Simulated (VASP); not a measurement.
# La8Hg15 (a cell with a defect) in VASP: single point with PBE

Aim: the single point of La8Hg15 (a cell with a defect) with PBE.

All numbers are computed with VASP 6.6.1; they aren't measurements. Logs are shortened: lines on timing, memory, paths and dates and some standing lists are left out, and cuts for length are marked.

## Step 1: The cell of the first run

The cell holds a defect, 23 atoms: a = 9.905 Å, b = 9.905 Å, c = 7.289 Å, α = 90.00°, β = 90.00°, γ = 120.00°.

## Step 2: Single point, PBE

Contents of INCAR:

```
SYSTEM = La8Hg15
PREC = Accurate
ENCUT = 400
EDIFF = 1E-6
ISMEAR = -1
SIGMA = 0.05
LREAL = .FALSE.
LASPH = .TRUE.
NELM = 200
ALGO = Normal
ISIF = 2
LWAVE = .FALSE.
LCHARG = .FALSE.
GGA = PE
NBANDS = 151
GGA_COMPAT = .FALSE.
LMAXMIX = 6
```

Contents of KPOINTS:

```
Automatic mesh
0
G
  2 2 2
  0 0 0
```

Contents of POSCAR:

```
La8Hg15
1.0
    9.9054771600      0.0000018300      0.0000000000
   -4.9527360000      8.5783963500      0.0000000000
    0.0000000000      0.0000000000      7.2893100000
Hg La
15 8
Direct
    0.1434121347      0.3236676908      0.2502936492
    0.3370012781      0.1725828841      0.2499203628
    0.1644009887      0.3344517532      0.7386806159
    0.3366270242      0.1718343760      0.7555787859
    0.1649647364      0.8285120445      0.2494716235
    0.3595430340      0.6774393610      0.2489215029
    0.1654674765      0.8295193422      0.7436044015
    0.3377302786      0.6663657342      0.7604102446
    0.6816749215      0.3236680423      0.2503335707
    0.7751422980      0.0488684090      0.2499360022
    0.6714692887      0.3344516451      0.7386166866
    0.8325842576      0.1637542052      0.7741100324
    0.8193136368      0.6774387967      0.2489606012
    0.6687580457      0.8360957554      0.7213284934
    0.8300534545      0.6663641137      0.7603922731
    0.0109300197     -0.0010307311     -0.0075064718
    0.0114122005     -0.0005368161      0.5068295902
    0.0017902080      0.5021761435     -0.0000555608
    0.0015418561      0.5016493551      0.4990866076
    0.4894602993     -0.0010229063     -0.0075040024
    0.4894653366     -0.0005468266      0.5068343917
    0.4998778002      0.4983274158      0.0010508539
    0.4997228924      0.4980404159      0.4971144045
```

Potentials or basis: VASP PAW PBE potentials, release 64 (Hg, La).

The run is started by

```
> cat potpaw_PBE.64/Hg/POTCAR potpaw_PBE.64/La/POTCAR > POTCAR
> mpirun -np 1 vasp_std > vasp.out
```

OUTCAR:

```text
SYSTEM = La8Hg15
   PREC = Accurate
   ENCUT = 400
   EDIFF = 1E-6
   ISMEAR = -1
   LREAL = .FALSE.
   LASPH = .TRUE.
   NELM = 200
   ISIF = 2
   GGA = PE

 ion  position               nearest neighbor table
   1  0.143  0.324  0.250-   2 2.96   6 3.06  10 3.28  19 3.29  18 3.30  17 3.36  16 3.37  23 3.55
                            22 3.56   3 3.56   3 3.73
   2  0.337  0.173  0.250-   5 2.95   9 2.96   1 2.96  23 3.32  22 3.33  17 3.36  21 3.36  20 3.37
                            16 3.37   4 3.60   4 3.69
   3  0.164  0.334  0.739-   8 2.85  12 2.86   4 2.88  19 3.33  17 3.34  23 3.37  18 3.41  16 3.42
                            22 3.46   1 3.56   1 3.73
   4  0.337  0.172  0.756-   3 2.88  11 2.88   7 2.94  20 3.29  16 3.29  22 3.32  17 3.33  21 3.33
                            23 3.37   2 3.60   2 3.69
   5  0.165  0.829  0.249-   2 2.95   6 2.97  13 2.97  18 3.34  19 3.34  16 3.36  20 3.36  21 3.36
                            17 3.36   7 3.60   7 3.69
   6  0.360  0.677  0.249-   5 2.97   1 3.06  22 3.29  23 3.29  20 3.35  21 3.36  18 3.57   8 3.57
                            19 3.57   8 3.73
   7  0.165  0.830  0.744-  15 2.88   8 2.88   4 2.94  21 3.27  17 3.27  16 3.32  20 3.32  19 3.33
                            18 3.37   5 3.60   5 3.69
   8  0.338  0.666  0.760-   3 2.85  14 2.85   7 2.88  20 3.32  22 3.33  18 3.37  21 3.41  23 3.42
                            19 3.46   6 3.57   6 3.73
   9  0.682  0.324  0.250-   2 2.96  13 3.06  10 3.28  19 3.29  18 3.30  21 3.36  20 3.37  23 3.55
                            22 3.56  11 3.56  11 3.73
  10  0.775  0.049  0.250-  17 3.22  21 3.22  20 3.22  16 3.22   9 3.28   1 3.28  12 3.61
  11  0.671  0.334  0.739-  15 2.85  12 2.86   4 2.88  19 3.33  21 3.34  23 3.37  18 3.41  20 3.42
                            22 3.46   9 3.56   9 3.73
  12  0.833  0.164  0.774-  14 2.84   3 2.86  11 2.86  18 3.34  20 3.35  16 3.35  19 3.52  21 3.53
                            17 3.53  10 3.61
  13  0.819  0.677  0.249-   5 2.97   9 3.06  22 3.29  23 3.29  16 3.35  17 3.36  18 3.57  15 3.57
                            19 3.57  15 3.73
  14  0.669  0.836  0.721-  12 2.84  15 2.85   8 2.85  23 3.33  21 3.33  17 3.33  16 3.54  20 3.54
                            22 3.54
  15  0.830  0.666  0.760-  11 2.85  14 2.85   7 2.88  16 3.32  22 3.33  18 3.37  17 3.41  23 3.42
                            19 3.46  13 3.57  13 3.73
  16  0.011  0.999  0.992-  10 3.22   4 3.29   7 3.32  15 3.32  13 3.35  12 3.35   5 3.36   2 3.37
                             1 3.37   3 3.42  14 3.54  17 3.54
  17  0.011  0.999  0.507-  10 3.22   7 3.27   4 3.33  14 3.33   3 3.34  13 3.36   5 3.36   2 3.36
                             1 3.36  15 3.41  12 3.53  16 3.54
  18  0.002  0.502  1.000-   1 3.30   9 3.30  12 3.34   5 3.34  15 3.37   8 3.37   7 3.37   3 3.41
                            11 3.41   6 3.57  13 3.57  19 3.64  19 3.65
  19  0.002  0.502  0.499-   9 3.29   1 3.29  11 3.33   3 3.33   7 3.33   5 3.34   8 3.46  15 3.46
                            12 3.52  13 3.57   6 3.57  18 3.64  18 3.65
  20  0.489  0.999  0.992-  10 3.22   4 3.29   7 3.32   8 3.32   6 3.35  12 3.35   5 3.36   2 3.37
                             9 3.37  11 3.42  14 3.54  21 3.54
  21  0.489  0.999  0.507-  10 3.22   7 3.27   4 3.33  14 3.33  11 3.34   6 3.36   5 3.36   2 3.36
                             9 3.36   8 3.41  12 3.53  20 3.54
  22  0.500  0.498  0.001-   6 3.29  13 3.29   4 3.32   2 3.33  15 3.33   8 3.33   3 3.46  11 3.46
                            14 3.54   1 3.56   9 3.56  23 3.62  23 3.67
  23  0.500  0.498  0.497-  13 3.29   6 3.29   2 3.32  14 3.33  11 3.37   3 3.37   4 3.37   8 3.42
                            15 3.42   9 3.55   1 3.55  22 3.62  22 3.67

  LATTYP: Found a hexagonal cell.
 ALAT       =     9.9054771600
 C/A-ratio  =     0.7358868111

  Lattice vectors:

 A1 = (   9.9054771600,   0.0000018300,   0.0000000000)
 A2 = (  -4.9527360000,   8.5783963500,   0.0000000000)
 A3 = (   0.0000000000,   0.0000000000,   7.2893100000)

Analysis of symmetry for initial positions (statically):
=====================================================================
 Subroutine PRICEL returns:
 Original cell was already a primitive cell.

 Routine SETGRP: Setting up the symmetry group for a
 hexagonal supercell.

 Subroutine GETGRP returns: Found  1 space group operations
 (whereof  1 operations were pure point group operations)
 out of a pool of 24 trial point group operations.

The static configuration has the point symmetry C_1 .

Analysis of symmetry for dynamics (positions and initial velocities):
=====================================================================
 Subroutine PRICEL returns:
 Original cell was already a primitive cell.

 Routine SETGRP: Setting up the symmetry group for a
 hexagonal supercell.

 Subroutine GETGRP returns: Found  1 space group operations
 (whereof  1 operations were pure point group operations)
 out of a pool of 24 trial point group operations.

The dynamic configuration has the point symmetry C_1 .

[... 83 lines left out ...]

  Length of vectors
     0.058285946  0.058285946  0.068593598

  Shift w.r.t. Gamma in fractional coordinates (k-lattice)
     0.000000000  0.000000000  0.000000000

 Subroutine IBZKPT returns following result:
 ===========================================

 Found      8 irreducible k-points:

 Following reciprocal coordinates:
            Coordinates               Weight
  0.000000  0.000000  0.000000      1.000000
  0.500000 -0.000000  0.000000      1.000000
  0.000000  0.500000  0.000000      1.000000
  0.500000  0.500000  0.000000      1.000000
  0.000000  0.000000  0.500000      1.000000
  0.500000 -0.000000  0.500000      1.000000
  0.000000  0.500000  0.500000      1.000000
  0.500000  0.500000  0.500000      1.000000
   k-points           NKPTS =      8   k-points in BZ     NKDIM =      8   number of bands    NBANDS=    151
   number of dos      NEDOS =    301   number of ions     NIONS =     23
   total plane-waves  NPLWV = 235200
   dimension x,y,z NGX =    70 NGY =   70 NGZ =   48
   dimension x,y,z NGXF=   140 NGYF=  140 NGZF=   96
   ions per type =              15   8
   NGX,Y,Z   is equivalent  to a cutoff of  11.75, 11.75, 10.95 a.u.
   NGXF,Y,Z  is equivalent  to a cutoff of  23.50, 23.50, 21.89 a.u.
 SYSTEM =  La8Hg15
   PREC   = accura    normal or accurate (medium, high low for compatibility)
   ISTART =      0    job   : 0-new  1-cont  2-samecut
   ICHARG =      2    charge: 1-file 2-atom 10-const
   ISPIN  =      1    spin polarized calculation?
   LNONCOLLINEAR =      F non collinear calculations
   LSORBIT =      F    spin-orbit coupling
   LASPH  =      T    aspherical Exc in radial PAW
   ENCUT  =  400.0 eV  29.40 Ry    5.42 a.u.  16.15 16.15 11.89*2*pi/ulx,y,z
   NELM   =    200;   NELMIN=  2; NELMDL= -5     # of ELM steps
   EDIFF  = 0.1E-05   stopping-criterion for ELM
   LREAL  =      F    real-space projection
   EDIFFG = 0.1E-04   stopping-criterion for IOM
   NSW    =      0    number of steps for IOM
   IBRION =     -1    ionic relax: 0-MD 1-quasi-New 2-CG
   NFREE  =      0    steps in history (QN), initial steepest desc. (CG)
   ISIF   =      2    stress and relaxation
   ISYM   =      2    0-nonsym 1-usesym 2-fastsym
   POTIM  = 0.5000    time-step for ionic-motion
   TEBEG  =    0.0;   TEEND  =   0.0 temperature during run
   PSTRESS=    0.0 pullay stress
   NELECT =     268.0000    total number of electrons
   NUPDOWN=      -1.0000    fix difference up-down
   EMIN   =  10.00;   EMAX   =-10.00  energy-range for DOS
   EFERMI =   0.00;   METHOD = LEGACY
   ISMEAR =    -1;   SIGMA  =   0.05  broadening in eV -4-tet -1-fermi 0-gaus
   EFERMI_NEDOS =   21; number of points for ismear=-14 and -15
   IALGO  =     38    algorithm
   IMIX   =      4    mixing-type and parameters
     AMIX     =   0.40;   BMIX     =  1.00
     AMIX_MAG =   1.60;   BMIX_MAG =  1.00
  volume/ion in A,a.u.               =      26.93       181.73
  Fermi-wavevector in a.u.,A,eV,Ry     =   1.238218  2.339893 20.860231  1.533184
  Thomas-Fermi vector in A             =   2.372753
   LORBIT       =      0    0 simple, 1 ext, 2 COOP (PROOUT), +10 PAW based schemes
   GGA     = PE    functional components
   LHFCALC =     F    Hartree Fock is set to
   AEXX    =    0.0000 exact exchange contribution
   IVDW    =     0    specifies the selected vdW correction
   LEPSILON=     F    determine dielectric tensor
   LRPA    =     F    only Hartree local field effects (RPA)
 non-spin polarized calculation
  energy-cutoff  :      400.00
  volume of cell :      619.40
 maximum number of plane-waves:     11288
 NGX is ok and might be reduce to    70
   NGX = 33   NGY = 33   NGZ = 23

 number of electron     267.9999996 magnetization

 Free energy of the ion-electron system (eV)
  ---------------------------------------------------
  ext. energy  EPLUGINS =         0.00000000
  ---------------------------------------------------
  free energy    TOTEN  =       -52.24690971 eV

  energy without entropy =      -52.10164674  energy(sigma->0) =      -52.17427823

 E-fermi :   5.7968     XC(G=0): -10.4711

 val. band max:        5.7510396402   @ k =   0.0000   0.5000   0.0000
 cond. band min:       5.7986552477   @ k =   0.5000  -0.0000   0.5000
 fundamental gap:      0.0476156075
 Fermi energy:         5.7968446338

 k-point     1 :       0.0000    0.0000    0.0000
  band No.  band energies     occupation
      1     -27.3459      2.00000
      2     -27.3431      2.00000
      3     -27.2750      2.00000
      4     -27.2717      2.00000
      5     -27.2539      2.00000
      6     -27.2500      2.00000
[... 1181 lines left out ...]
    145       6.7215      0.00000
    146       6.8224      0.00000
 [bands above 146 left out]

------------------------ aborting loop because EDIFF is reached ----------------------------------------

  FORCE on cell =-STRESS in cart. coord.  units (eV):
  Direction    XX          YY          ZZ          XY          YZ          ZX
  --------------------------------------------------------------------------------------
  -------------------------------------------------------------------------------------
  Total       16.9483346     12.1681538     -1.2869132     -0.0002367      0.0468727      0.0004224
  in kB       43.8399083     31.4751130     -3.3288318     -0.0006121      0.1212446      0.0010927
  external PRESSURE =      23.9953965 kB  Pullay stress =       0.0000000 kB

 VOLUME and BASIS-vectors are now :
 -----------------------------------------------------------------------------
  energy-cutoff  :      400.00
  volume of cell :      619.40
      direct lattice vectors                 reciprocal lattice vectors
     9.905477160  0.000001830  0.000000000     0.100954237  0.058285916  0.000000000
    -4.952736000  8.578396350  0.000000000    -0.000000022  0.116571892  0.000000000
     0.000000000  0.000000000  7.289310000     0.000000000  0.000000000  0.137187196

 POSITION                                       TOTAL-FORCE (eV/Angst)
 -----------------------------------------------------------------------------------
     -0.18247      2.77655      1.82447         0.003387     -0.001481      0.003926
      2.48340      1.48048      1.82175        -0.000093     -0.005540     -0.000615
     -0.02798      2.86906      5.38447         0.021073     -0.006129     -0.009122
      2.48340      1.47406      5.50765        -0.000112      0.012693      0.005253
     -2.46935      7.10731      1.81848        -0.000060     -0.020768      0.003751
      0.20627      5.81134      1.81447         0.013633     -0.017798      0.000012
[... 15 lines left out ...]
      2.48344      4.27485      0.00766         0.000782     -0.031075      0.014188
      2.48333      4.27239      3.62362         0.000022     -0.014717      0.004631
 -----------------------------------------------------------------------------------
    total drift:                                0.001624      0.000787     -0.000633

  FREE ENERGIE OF THE ION-ELECTRON SYSTEM (eV)
  ---------------------------------------------------
  free  energy   TOTEN  =       -52.2469097112 eV

  energy  without entropy=      -52.1016467393  energy(sigma->0) =      -52.17427823
```

Run time: 43 min. Hardware: 1 thread of AMD EPYC 7R13, shared host; peak memory 0.75 GiB.

Results:

```
Free energy            : -52.2469 eV
Pressure               : 2.4 GPa
Largest force          : 0.366 eV/Å
Band gap on the k mesh : zero (bands 134 and 135 overlap by 0.49 eV)
```

Forces in eV/Å, atoms in the order of the input:
```
Hg   0.003 -0.001  0.004
Hg   0.000 -0.006 -0.001
Hg   0.021 -0.006 -0.009
Hg   0.000  0.013  0.005
Hg   0.000 -0.021  0.004
Hg   0.014 -0.018  0.000
Hg   0.000 -0.038  0.001
Hg  -0.020 -0.026  0.011
Hg  -0.003 -0.001  0.004
Hg   0.000  0.366 -0.012
Hg  -0.021 -0.006 -0.009
Hg   0.000 -0.020  0.024
Hg  -0.014 -0.018  0.000
Hg   0.000 -0.015 -0.040
Hg   0.019 -0.026  0.012
La  -0.006 -0.025  0.014
La  -0.004 -0.035 -0.011
La   0.000 -0.008 -0.021
La   0.001 -0.005  0.001
La   0.005 -0.025  0.014
La   0.004 -0.035 -0.011
La   0.001 -0.031  0.014
La   0.000 -0.015  0.005
```

Stress tensor (GPa, compression positive):
```
 4.38  0.00  0.00
 0.00  3.15  0.01
 0.00  0.01 -0.33
```

Caveat: the k points lie up to 0.43 Å⁻¹ apart; spin-orbit coupling is left out, which moves the levels of the heavy elements.

The gap in the log of VASP goes by the Fermi energy; the results here count the filled bands.